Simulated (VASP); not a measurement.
Set up this calculation in VASP 6.6.1, as the native input.

```
Task                   : single point
Functional             : PBE
Potentials or basis    : VASP PAW PBE potentials, release 64 (K_sv, Ir)
Cutoff                 : 520 eV
k mesh                 : 10 × 10 × 10
Occupations            : gaussian, width 0.1 eV
Spin                   : no spin polarisation
Dipole correction      : no
Further INCAR settings : ALGO = Fast; EDIFF = 1e-07; NBANDS = 20
```

The structure of K2Ir lies in POSCAR:

```
K2Ir
1.0
    0.0000000000      3.8897005979      3.8897005979
    3.8897005979      0.0000000000      3.8897005979
    3.8897005979      3.8897005979      0.0000000000
K Ir
2 1
Direct
    0.2500000000      0.2500000000      0.2500000000
    0.7500000000      0.7500000000      0.7500000000
    0.0000000000      0.0000000000      0.0000000000
```

These files were run (other wordings do the same):

INCAR

```
SYSTEM = K2Ir
PREC = Accurate ; ENCUT = 520
EDIFF = 1E-7 ; ISMEAR = 0
SIGMA = 0.1 ; LREAL = .FALSE.
LASPH = .TRUE. ; NELM = 80
ALGO = Fast ; ISIF = 2
LWAVE = .FALSE. ; LCHARG = .FALSE.
GGA = PE ; NBANDS = 20
```

KPOINTS

```
Automatic mesh
0
G
  10 10 10
  0 0 0
```

Potentials or basis: VASP PAW PBE potentials, release 64 (K_sv, Ir).

Run with:

```sh
$ cat potpaw_PBE.64/K_sv/POTCAR potpaw_PBE.64/Ir/POTCAR > POTCAR
$ mpirun -np 1 vasp_std > vasp.out
```

It gave:

The pressure is 0.0 GPa and the band gap on the k mesh is zero (an odd number of electrons rules out a gap without spin polarisation).

Caveat: spin-orbit coupling is left out, which moves the levels of the heavy elements.

Run time: 5.4 min on 1 thread of Oxide Virtual Turin-like Processor, with other jobs on the host, peak memory 0.28 GiB.
